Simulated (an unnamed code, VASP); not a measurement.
**One calculation of B, two programs**

The input INCAR:

```
PREC     = Accurate       # precision mode
ENCUT    = 1230           # plane-wave cutoff, eV
EDIFF    = 1E-7           # SCF threshold, eV
ISMEAR   = 0              # smearing method
SIGMA    = 0.1            # smearing width, eV
LREAL    = False          # projectors in reciprocal space
LASPH    = True           # aspherical terms in the spheres
NELM     = 120            # most SCF steps
ALGO     = Normal         # electronic algorithm
ISIF     = 3              # what is computed and relaxed
LWAVE    = False          # write WAVECAR
LCHARG   = False          # write CHGCAR
GGA      = PS             # functional
IBRION   = 2              # ionic algorithm
NSW      = 100            # ionic steps
EDIFFG   = -0.015         # ionic threshold
GGA_COMPAT= False        
NELMIN   = 4
```

Contents of KPOINTS:

```
regular mesh
0
Gamma
  6 6 6
```

The input POSCAR:

```
B
1.0
    2.4066953382      1.2851501456      2.6660821996
   -2.4373810874      1.3097957842      2.6810242705
    0.0060008745     -2.7303473675      2.7445328717
B
8
Direct
    0.3075106619      0.2552004220      0.1959269458
    0.2703956869      0.2603714085      0.7725592855
    0.2302553258      0.7738545859      0.2112753684
    0.1851587792      0.7381443518      0.7877959423
    0.7898313649      0.1747931662      0.2355383612
    0.7343607574      0.3036876961      0.7594839455
    0.7504728454      0.7490272179      0.2422321036
    0.7320145785      0.7449211516      0.7951880477
```

Input for the unnamed code:

```yaml
crystal:
  lattice:
    - [2.4066953382, 1.2851501456, 2.6660821996]
    - [-2.4373810874, 1.3097957842, 2.6810242705]
    - [0.0060008745, -2.7303473675, 2.7445328717]
  atoms:
    - { symbol: B, position: [0.3075106619, 0.255200422, 0.1959269458] }
    - { symbol: B, position: [0.2703956869, 0.2603714085, 0.7725592855] }
    - { symbol: B, position: [0.2302553258, 0.7738545859, 0.2112753684] }
    - { symbol: B, position: [0.1851587792, 0.7381443518, 0.7877959423] }
    - { symbol: B, position: [0.7898313649, 0.1747931662, 0.2355383612] }
    - { symbol: B, position: [0.7343607574, 0.3036876961, 0.7594839455] }
    - { symbol: B, position: [0.7504728454, 0.7490272179, 0.2422321036] }
    - { symbol: B, position: [0.7320145785, 0.7449211516, 0.7951880477] }
basis:
  ecutwfc: 420
kpoints:
  mp_grid: { grid: [6, 6, 6] }
hamiltonian:
  xc: pbesol
scf:
  occupations: { method: gaussian, width: 0.1 }
output:
  forces: true
  stress: true
  eigenvalues: true
relax:
  adjacent_minimum: "off"
  f_tol: 0.015
  max_steps: 120
  cell: { stress_tol: 0.15 }
```

Change from the starting cell: trigonal selenium type (P3_121, No. 152); cell x8, atoms moved at random (sigma 0.15 Å) and cell strained at random (1.5 %), then relaxed without symmetry.

Alike in both runs: task relaxation of cell and atoms; functional PBEsol; k mesh 6 × 6 × 6; occupations gaussian, width 0.1 eV; no spin polarisation.

|  | VASP | unnamed code |
| --- | --- | --- |
| version | VASP 6.6.1 | unnamed code |
| potentials or method | VASP PAW PBE potentials, release 64 (B_h) | scalar-relativistic, plane waves, PAW |
| plane-wave cutoff (eV) | 1230 | 420 |
| valence electrons in the cell | 24 | 24 |

```csv
,VASP,unnamed code,unnamed code less VASP
"gap on the k mesh at the Fermi level, each at its own relaxed structure (eV)",none,none,-
relaxed volume (Å³/atom),6.64,7.27,+0.623
relaxed length of the cell vector where the two differ most in proportion (Å),3.072,3.423,+0.3505
```

VASP's potentials were made for PBE, not for PBEsol. A gap of «none» marks a metal or a gap that the smearing closes. One of these differences is far larger than is usual between the two programs; its cause wasn't traced.
